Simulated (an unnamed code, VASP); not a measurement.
**Si2Sn: VASP beside the unnamed code**

The input INCAR:

```
PREC = Accurate
ENCUT = 600
EDIFF = 1E-6
ISMEAR = 0
SIGMA = 0.1
LREAL = F
LASPH = T
NELM = 80
ALGO = Normal
ISIF = 3
LWAVE = F
LCHARG = F
GGA = PE
IBRION = 2
NSW = 90
EDIFFG = -0.04
```

Contents of KPOINTS:

```
Automatic mesh
0
Gamma
  6 6 4
```

POSCAR

```
Si2Sn
1.0
    3.6545614500      0.0000000000      0.0000000000
    0.0000000000      3.6545614500      0.0000000000
    0.0000000000      0.0000000000      4.2154062100
Si Sn
2 1
Direct
    0.5000000000      0.5000000000      0.0000000000
    0.5000000000      0.5000000000      0.5000000000
    0.0000000000      0.0000000000      0.5000000000
```

Input for the unnamed code:

```yaml
crystal:
  lattice:
    - [3.65456145, 0.0, 0.0]
    - [0.0, 3.65456145, 0.0]
    - [0.0, 0.0, 4.21540621]
  atoms:
    - { symbol: Si, position: [0.5, 0.5, 0.0] }
    - { symbol: Si, position: [0.5, 0.5, 0.5] }
    - { symbol: Sn, position: [0.0, 0.0, 0.5] }
basis:
  ecutwfc: 420
kpoints:
  mp_grid: { grid: [6, 6, 4] }
hamiltonian:
  xc: pbe
scf:
  occupations: { method: gaussian, width: 0.1 }
  lower_state_search: "off"
output:
  forces: true
  stress: true
  eigenvalues: true
relax:
  adjacent_minimum: "off"
  f_tol: 0.04
  max_steps: 70
  cell: { stress_tol: 0.4 }
```

Alike in both runs: task relaxation of cell and atoms; functional PBE; k mesh 6 × 6 × 4; occupations gaussian, width 0.1 eV; no spin polarisation.

```csv
,VASP,unnamed code
version,VASP 6.6.1,unnamed code
potentials or method,"VASP PAW PBE potentials, release 64 (Si, Sn_d), cutoff 600 eV","scalar-relativistic, plane waves, PAW"
valence electrons in the cell,22,22
```

|  | VASP | unnamed code | unnamed code less VASP |
| --- | --- | --- | --- |
| gap on the k mesh at the Fermi level, each at its own relaxed structure (eV) | none | none | - |
| relaxed volume (Å³/atom) | 24.04 | 24.14 | +0.102 |
| relaxed length of the cell vector where the two differ most in proportion (Å) | 3.855 | 3.863 | +0.0082 |

A gap of «none» marks a metal or a gap that the smearing closes.

The k mesh is coarse, so the values compare programs but aren't converged. Noted on VASP's run: the volume moved by over 15 %.

Run times:

- unnamed code: 4.8 s of wall time on 1 thread of an AMD EPYC 9R45 (Zen 5), started by `dft run input.yaml --threads 1 --pin off --max-ram 2560MiB --backend cpu --events-out ev --progress --plain --runs-dir out`.

Each time is that of a single run on a host shared with other jobs, which can slow it. The unnamed code's time covers its whole relaxation, of 8 steps. The unnamed code was a development build.
